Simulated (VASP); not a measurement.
A run of VASP 6.6.1:

Contents of INCAR:

```
SYSTEM = PtSe2
  PREC = Accurate
  ENCUT = 400
  EDIFF = 1E-6
  ISMEAR = 0
  SIGMA = 0.04
  LREAL = .FALSE.
  LASPH = .TRUE.
  NELM = 120
  ALGO = Normal
  ISIF = 2
  LWAVE = .FALSE.
  LCHARG = .FALSE.
  LDIPOL = .TRUE.
  IDIPOL = 3
  DIPOL = 0.5 0.5 0.619
  GGA = RE
  IVDW = 12
  NBANDS = 18
  GGA_COMPAT = .FALSE.
  NELMDL = -8
```

The input KPOINTS:

```
regular mesh
0
G
  12 12 1
  0 0 0
```

POSCAR

```
PtSe2
1.0
    3.6705862519      0.0000000000      0.0000000000
   -1.8352931260      3.1788209410      0.0000000000
    0.0000000000      0.0000000000     23.7800000000
Se Pt
2 1
Direct
    0.0000000000      0.0000000000      0.5627871495
    0.3333333333      0.6666666667      0.6757034757
    0.6666666667      0.3333333333      0.6188752000
```

Potentials or basis: VASP PAW PBE potentials, release 64 (Se, Pt).

Run with:

```bash
$ cat potpaw_PBE.64/Se/POTCAR potpaw_PBE.64/Pt/POTCAR > POTCAR
$ mpirun -np 1 vasp_std > vasp.out
```

Hardware: 1 thread of Intel Xeon 8481C, on a shared host.

Question: How long does it take, and how much memory?

Answer: Wall time 61 s on 1 thread of Intel Xeon 8481C (shared host), peak memory 0.3 GiB. Counts: scf iterations 19, k points 19.
